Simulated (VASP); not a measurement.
# Mg (P6_3/mmc) in VASP: single point with PBEsol

Aim: the single point of Mg with PBEsol.

Everything below comes from runs of VASP 6.6.1. Logs are shortened: lines on timing, memory, paths and dates and some standing lists are left out, and cuts for length are marked.

**1. The cell of the first run**

The structure is hexagonal, space group P6_3/mmc (No. 194). Conventional cell: a = 3.189 Å, b = 3.189 Å, c = 5.109 Å, α = 90.00°, β = 90.00°, γ = 120.00°. Within 4.1 Å of Mg (site symmetry -6m2) lie 12 Mg at 3.15 to 3.19 Å.

**2. Single point, PBEsol**

INCAR

```
ALGO = Normal ; EDIFF = 1E-6
ENCUT = 600 ; GGA = PS
GGA_COMPAT = F ; ISIF = 2
ISMEAR = 0 ; LASPH = T
LCHARG = F ; LREAL = F
LWAVE = F ; NBANDS = 9
NELM = 120 ; PREC = Accurate
SIGMA = 0.1
```

KPOINTS

```
k-points
0
Gamma
  15 15 8
```

POSCAR

```
Mg
1.0
    3.1892283725      0.0000000000      0.0000000000
   -1.5946141862      2.7619527890      0.0000000000
    0.0000000000      0.0000000000      5.1088791883
Mg
2
Direct
    0.3333333333      0.6666666667      0.2500000000
    0.6666666667      0.3333333333      0.7500000000
```

Potentials or basis: VASP PAW PBE potentials, release 64 (Mg).

Command:

```console
$ cat potpaw_PBE.64/Mg/POTCAR > POTCAR
$ mpirun -np 1 vasp_std > vasp.out
```

OUTCAR:

```text
EDIFF = 1E-6
   ENCUT = 600
   GGA = PS
   ISIF = 2
   ISMEAR = 0
   LASPH = T
   LREAL = F
   NELM = 120
   PREC = Accurate

 ion  position               nearest neighbor table
   1  0.333  0.667  0.250-   2 3.15   2 3.15   2 3.15   2 3.15   2 3.15   2 3.15
   2  0.667  0.333  0.750-   1 3.15   1 3.15   1 3.15   1 3.15   1 3.15   1 3.15

  LATTYP: Found a hexagonal cell.
 ALAT       =     3.1892283725
 C/A-ratio  =     1.6019170130

  Lattice vectors:

 A1 = (   3.1892283725,   0.0000000000,   0.0000000000)
 A2 = (  -1.5946141862,   2.7619527890,   0.0000000000)
 A3 = (   0.0000000000,   0.0000000000,   5.1088791883)

Analysis of symmetry for initial positions (statically):
=====================================================================
 Subroutine PRICEL returns:
 Original cell was already a primitive cell.

 Routine SETGRP: Setting up the symmetry group for a
 hexagonal supercell.

 Subroutine GETGRP returns: Found 24 space group operations
 (whereof 12 operations were pure point group operations)
 out of a pool of 24 trial point group operations.

The static configuration has the point symmetry D_3d.
 The point group associated with its full space group is D_6h.

Analysis of symmetry for dynamics (positions and initial velocities):
=====================================================================
 Subroutine PRICEL returns:
 Original cell was already a primitive cell.

 Routine SETGRP: Setting up the symmetry group for a
 hexagonal supercell.

 Subroutine GETGRP returns: Found 24 space group operations
 (whereof 12 operations were pure point group operations)
 out of a pool of 24 trial point group operations.

The dynamic configuration has the point symmetry D_3d.
 The point group associated with its full space group is D_6h.

 Subroutine INISYM returns: Found 24 space group operations
 (whereof 12 operations are pure point group operations),
 and found     1 'primitive' translations

----------------------------------------------------------------------------------------

                                     Primitive cell

  volume of cell :      45.0016

  direct lattice vectors                    reciprocal lattice vectors
     3.189228373  0.000000000  0.000000000     0.313555470  0.181031335  0.000000000
    -1.594614186  2.761952789  0.000000000     0.000000000  0.362062670  0.000000000
     0.000000000  0.000000000  5.108879188     0.000000000  0.000000000  0.195737649

  length of vectors
     3.189228373  3.189228372  5.108879188     0.362062670  0.362062670  0.195737649

  position of ions in fractional coordinates (direct lattice)
     0.333333333  0.666666667  0.250000000
     0.666666667  0.333333333  0.750000000

  ion indices of the primitive-cell ions
   primitive index   ion index
                 1           1
                 2           2

----------------------------------------------------------------------------------------

 KPOINTS: k-points

Automatic generation of k-mesh.
 Grid dimensions read from file:
 generate k-points for:   15   15    8

 Generating k-lattice:

  Cartesian coordinates                     Fractional coordinates (reciprocal lattice)
     0.020903698  0.012068756  0.000000000     0.066666667 -0.000000000  0.000000000
     0.000000000  0.024137511  0.000000000     0.000000000  0.066666667  0.000000000
     0.000000000  0.000000000  0.024467206     0.000000000  0.000000000  0.125000000

  Length of vectors
     0.024137511  0.024137511  0.024467206

  Shift w.r.t. Gamma in fractional coordinates (k-lattice)
     0.000000000  0.000000000  0.000000000

 Subroutine IBZKPT returns following result:
 ===========================================

 Found    135 irreducible k-points:

 Following reciprocal coordinates:
            Coordinates               Weight
  0.000000  0.000000  0.000000      1.000000
  0.066667  0.000000  0.000000      6.000000
  0.133333  0.000000  0.000000      6.000000
  0.200000 -0.000000  0.000000      6.000000
  0.266667  0.000000  0.000000      6.000000
  0.333333  0.000000  0.000000      6.000000
[... 16 lines left out ...]
  0.333333  0.200000  0.000000     12.000000
  0.400000  0.200000  0.000000      6.000000
 [... further k-points ...]
   k-points           NKPTS =    135   k-points in BZ     NKDIM =    135   number of bands    NBANDS=      9
   number of dos      NEDOS =    301   number of ions     NIONS =      2
   total plane-waves  NPLWV =  32928
   dimension x,y,z NGX =    28 NGY =   28 NGZ =   42
   dimension x,y,z NGXF=    56 NGYF=   56 NGZF=   84
   ions per type =               2
   NGX,Y,Z   is equivalent  to a cutoff of  14.60, 14.60, 13.67 a.u.
   NGXF,Y,Z  is equivalent  to a cutoff of  29.19, 29.19, 27.33 a.u.
 SYSTEM =  unknown system
   PREC   = accura    normal or accurate (medium, high low for compatibility)
   ISTART =      0    job   : 0-new  1-cont  2-samecut
   ICHARG =      2    charge: 1-file 2-atom 10-const
   ISPIN  =      1    spin polarized calculation?
   LNONCOLLINEAR =      F non collinear calculations
   LSORBIT =      F    spin-orbit coupling
   LASPH  =      T    aspherical Exc in radial PAW
   ENCUT  =  600.0 eV  44.10 Ry    6.64 a.u.   6.37  6.37 10.20*2*pi/ulx,y,z
   NELM   =    120;   NELMIN=  2; NELMDL= -5     # of ELM steps
   EDIFF  = 0.1E-05   stopping-criterion for ELM
   LREAL  =      F    real-space projection
   EDIFFG = 0.1E-04   stopping-criterion for IOM
   NSW    =      0    number of steps for IOM
   IBRION =     -1    ionic relax: 0-MD 1-quasi-New 2-CG
   NFREE  =      0    steps in history (QN), initial steepest desc. (CG)
   ISIF   =      2    stress and relaxation
   ISYM   =      2    0-nonsym 1-usesym 2-fastsym
   POTIM  = 0.5000    time-step for ionic-motion
   TEBEG  =    0.0;   TEEND  =   0.0 temperature during run
   PSTRESS=    0.0 pullay stress
   NELECT =       4.0000    total number of electrons
   NUPDOWN=      -1.0000    fix difference up-down
   EMIN   =  10.00;   EMAX   =-10.00  energy-range for DOS
   EFERMI =   0.00;   METHOD = LEGACY
   ISMEAR =     0;   SIGMA  =   0.10  broadening in eV -4-tet -1-fermi 0-gaus
   EFERMI_NEDOS =   21; number of points for ismear=-14 and -15
   IALGO  =     38    algorithm
   IMIX   =      4    mixing-type and parameters
     AMIX     =   0.40;   BMIX     =  1.00
     AMIX_MAG =   1.60;   BMIX_MAG =  1.00
  volume/ion in A,a.u.               =      22.50       151.84
  Fermi-wavevector in a.u.,A,eV,Ry     =   0.730610  1.380653  7.262669  0.533791
  Thomas-Fermi vector in A             =   1.822622
   LORBIT       =      0    0 simple, 1 ext, 2 COOP (PROOUT), +10 PAW based schemes
   GGA     = PS    functional components
   LHFCALC =     F    Hartree Fock is set to
   AEXX    =    0.0000 exact exchange contribution
   IVDW    =     0    specifies the selected vdW correction
   LEPSILON=     F    determine dielectric tensor
   LRPA    =     F    only Hartree local field effects (RPA)
 non-spin polarized calculation
 Gauss-broadening in eV      SIGMA  =   0.10
  energy-cutoff  :      600.00
  volume of cell :       45.00
 maximum number of plane-waves:      1522
 NGX is ok and might be reduce to    28

 number of electron       4.0000000 magnetization

 Free energy of the ion-electron system (eV)
  ---------------------------------------------------
  ext. energy  EPLUGINS =         0.00000000
  ---------------------------------------------------
  free energy    TOTEN  =        -3.44999871 eV

  energy without entropy =       -3.44521810  energy(sigma->0) =       -3.44760840

 E-fermi :   2.6941     XC(G=0):  -8.5966

 val. band max:        2.6726992552   @ k =   0.3333   0.1333   0.1250
 cond. band min:       2.7055775197   @ k =   0.2667   0.2667   0.2500
 fundamental gap:      0.0328782645
 Fermi energy:         2.6940987608

 k-point     1 :       0.0000    0.0000    0.0000
  band No.  band energies     occupation
      1      -4.3192      2.00000
      2       1.0495      2.00000
      3       1.5853      2.00000
      4      13.5960      0.00000
      5      13.5960      0.00000
      6      13.7222      0.00000
      7      13.7222      0.00000
      8      14.6896      0.00000
      9      16.1748      0.00000

 k-point     2 :       0.0667    0.0000    0.0000
  band No.  band energies     occupation
      1      -4.2313      2.00000
      2       1.1294      2.00000
      3       1.6704      2.00000
      4      11.8440      0.00000
      5      12.6324      0.00000
      6      13.4603      0.00000
      7      14.8106      0.00000
      8      15.5268      0.00000
      9      16.5643      0.00000

 k-point     3 :       0.1333    0.0000    0.0000
  band No.  band energies     occupation
      1      -3.9681      2.00000
      2       1.3694      2.00000
      3       1.9236      2.00000
      4       9.7966      0.00000
      5      11.7520      0.00000
      6      12.5153      0.00000
      7      14.5966      0.00000
      8      15.3280      0.00000
      9      15.9351      0.00000

 k-point     4 :       0.2000   -0.0000    0.0000
  band No.  band energies     occupation
      1      -3.5311      2.00000
      2       1.7697      2.00000
      3       2.3365      2.00000
      4       7.8385      0.00000
      5      11.0184      0.00000
      6      11.5126      0.00000
      7      12.6429      0.00000
      8      14.0107      0.00000
      9      15.6239      0.00000
[... 205 lines left out ...]
 k-point    22 :       0.2667    0.2000    0.0000
  band No.  band energies     occupation
      1      -1.1218      2.00000
      2       3.5936      0.00000
      3       4.0157      0.00000
      4       4.5611      0.00000
      5       5.7575      0.00000
      6       8.8285      0.00000
      7       9.9155      0.00000
      8      10.1872      0.00000
      9      11.4027      0.00000

 k-point    23 :       0.3333    0.2000    0.0000
  band No.  band energies     occupation
      1      -0.1097      2.00000
      2       2.3428      2.00000
      3       4.5766      0.00000
      4       4.9753      0.00000
      5       6.1423      0.00000
      6       7.4145      0.00000
      7       8.7036      0.00000
      8       9.9073      0.00000
      9      11.1182      0.00000

 k-point    24 :       0.4000    0.2000    0.0000
  band No.  band energies     occupation
      1       1.0375      2.00000
      2       1.0680      2.00000
      3       4.5733      0.00000
      4       5.9329      0.00000
      5       6.3002      0.00000
      6       6.6091      0.00000
      7       8.0093      0.00000
      8       9.8188      0.00000
      9      11.0298      0.00000

 [... further k-points ...]

------------------------ aborting loop because EDIFF is reached ----------------------------------------

  FORCE on cell =-STRESS in cart. coord.  units (eV):
  Direction    XX          YY          ZZ          XY          YZ          ZX
  --------------------------------------------------------------------------------------
  -------------------------------------------------------------------------------------
  Total       -0.0124794     -0.0124794     -0.0150814     -0.0000000      0.0000000     -0.0000000
  in kB       -0.4443014     -0.4443014     -0.5369399     -0.0000000      0.0000000     -0.0000000
  external PRESSURE =      -0.4751809 kB  Pullay stress =       0.0000000 kB

 VOLUME and BASIS-vectors are now :
 -----------------------------------------------------------------------------
  energy-cutoff  :      600.00
  volume of cell :       45.00
      direct lattice vectors                 reciprocal lattice vectors
     3.189228373  0.000000000  0.000000000     0.313555470  0.181031335  0.000000000
    -1.594614186  2.761952789  0.000000000     0.000000000  0.362062670  0.000000000
     0.000000000  0.000000000  5.108879188     0.000000000  0.000000000  0.195737649

 POSITION                                       TOTAL-FORCE (eV/Angst)
 -----------------------------------------------------------------------------------
     -0.00000      1.84130      1.27722        -0.000000      0.000000      0.000000
      1.59461      0.92065      3.83166         0.000000     -0.000000      0.000000
 -----------------------------------------------------------------------------------
    total drift:                               -0.000000      0.000000     -0.000000

  FREE ENERGIE OF THE ION-ELECTRON SYSTEM (eV)
  ---------------------------------------------------
  free  energy   TOTEN  =        -3.4499987055 eV

  energy  without entropy=       -3.4452180997  energy(sigma->0) =       -3.44760840
```

Run time: 84 s. Hardware: 1 thread of Intel Xeon 8481C, shared host; peak memory 0.21 GiB.

Results:

```
Free energy            : -3.4500 eV
Pressure               : 0.0 GPa
Band gap on the k mesh : zero (bands 2 and 3 overlap by 2.01 eV)
```

Caveat: the PAW data sets were made with another functional, which shifts forces and pressure a little.

The gap in the log of VASP goes by the Fermi energy; the results here count the filled bands.